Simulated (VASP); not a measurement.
The system is Zn2C.

```
C Zn
1.0
     0.00000    2.69911    2.53376
     2.69911    0.00000    2.53376
     2.69911    2.69911    0.00000
C Zn
1 2
Direct
  0.00000 0.00000 0.00000
  0.25000 0.25000 0.25000
  0.75000 0.75000 0.75000
```

This cell differs from its parent crystal: epitaxial xy strain +4.7%.

Base run:

| Property | Result |
| --- | --- |
| Program | VASP 6.6.1 |
| Functional | PBE |
| Potentials or basis | VASP PAW PBE potentials, release 64 (C, Zn) |
| Cutoff | 600 eV |
| k mesh | 8 × 8 × 8 |
| Occupations | fermi-dirac, width 0.02 eV |
| Spin | no spin polarisation |

Its results: band gap on the k mesh 0.30 eV; pressure -4.5 GPa.

Question: The run is repeated on the same cell with these changes: functional from PBE to r2SCAN; cutoff from 600 eV to 660 eV. What comes out?

Answer: Band gap on the k mesh 0.30 eV; pressure -8.6 GPa.

Caveats: the structure was generated, so it needn't be the stable form of Zn2C; the stress differs along the axes, from -9 to 4 GPa (at least some runs); the stress differs along the axes, from -13 to 0 GPa (at least some runs); the PAW data sets were made with another functional, which shifts forces and pressure a little (at least some runs).

A k mesh can miss the band edges.

Wall-clock times with 3 atoms in the input: PBE single point, 50 s; r2SCAN single point, 2.6 min. They ran on one MPI rank of Intel Xeon 8259CL. Launch command: `mpirun -np 1 vasp_std > vasp.out`. Each time covers all that its run computed. The hosts were shared, so the times are rough.
